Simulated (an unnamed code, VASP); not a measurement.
## One calculation of VO2, two programs

```
V O
1.0
     4.55460    0.00000    0.00000
     0.00000    4.55460    0.00000
     0.00000    0.00000    2.85280
V O
2 4
Direct
  0.00000 0.00000 0.00000
  0.50000 0.50000 0.50000
  0.30010 0.30010 0.00000
  0.19990 0.80010 0.50000
  0.69990 0.69990 0.00000
  0.80010 0.19990 0.50000
```

Alike in both runs: task electric field gradients; functional PBE; k mesh 7 × 7 × 11; occupations fermi-dirac, width 0.08 eV; collinear spin.

|  | VASP | unnamed code |
| --- | --- | --- |
| version | VASP 6.6.1 | unnamed code |
| potentials or method | VASP PAW PBE potentials, release 64 (V_sv, O), cutoff 520 eV | all-electron PAW with datasets made for the crystal, scalar-relativistic |

VASP gave:

- pressure (GPa): 2.7
- traceless stress, the component that is largest in VASP (GPa): -1.58
- rms of the force components (eV/Å): 0.015
- net moment per atom (μB): 0.33
- size of the moment on the site where the two differ most (μB): 1.04
- size of Vzz on the site where it differs most (V/Å²): 6.4

Task: Which values does the unnamed code return?

Result: Pressure (GPa): 1.7; traceless stress, the component that is largest in VASP (GPa): -1.80; rms of the force components (eV/Å): 0.001; net moment per atom (μB): 0.33; size of the moment on the site where the two differ most (μB): 0.83; size of Vzz on the site where it differs most (V/Å²): 7.5.

Site moments also hang on the region over which each program counts them. Atom by atom the forces differ by 0.014 eV/Å (rms over components). The unnamed code ran all-electron here, and VASP with PAW potentials.
